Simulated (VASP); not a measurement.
Wanted: the native input for a VASP 6.6.1 run.

- Task: single point
- Functional: PBEsol
- Potentials or basis: VASP PAW PBE potentials, release 64 (As)
- Cutoff: 400 eV
- k mesh: 12 × 12 × 1
- Occupations: gaussian, width 0.03 eV
- Spin: no spin polarisation
- Dipole correction: yes
- Further INCAR settings: ALGO = Normal; EDIFF = 1e-06; NBANDS = 12; NELMDL = -8

The structure of As lies in POSCAR:

```
As
1.0
    3.5185784140      0.0000000000      0.0000000000
   -1.7592892070      3.0471782917      0.0000000000
    0.0000000000      0.0000000000     17.3956058758
As
2
Direct
    0.3333333333      0.6666666667      0.4598862527
    0.6666666667      0.3333333333      0.5401137473
```

The input as run:

INCAR

```
SYSTEM = As
ALGO = Normal
DIPOL = 0.5 0.5 0.500
EDIFF = 1E-6
ENCUT = 400
GGA = PS
GGA_COMPAT = .False.
IDIPOL = 3
ISIF = 2
ISMEAR = 0
LASPH = .True.
LCHARG = .False.
LDIPOL = .True.
LREAL = .False.
LWAVE = .False.
NBANDS = 12
NELM = 120
NELMDL = -8
PREC = Accurate
SIGMA = 0.03
```

KPOINTS

```
k-points
0
Gamma
  12 12 1
  0 0 0
```

Potentials or basis: VASP PAW PBE potentials, release 64 (As).

The run is started by

```sh
$ cat potpaw_PBE.64/As/POTCAR > POTCAR
$ mpirun -np 1 vasp_std > vasp.out
```

It gave:

```json
{
  "Largest force": "0.135 eV/Å",
  "Band gap on the k mesh": "1.41 eV (least direct gap 2.15 eV)"
}
```

Caveat: the PAW data sets were made with another functional, which shifts forces and pressure a little.

Run time: 31 s on 1 thread of Intel Xeon 8481C, with other jobs on the host, peak memory 0.23 GiB.
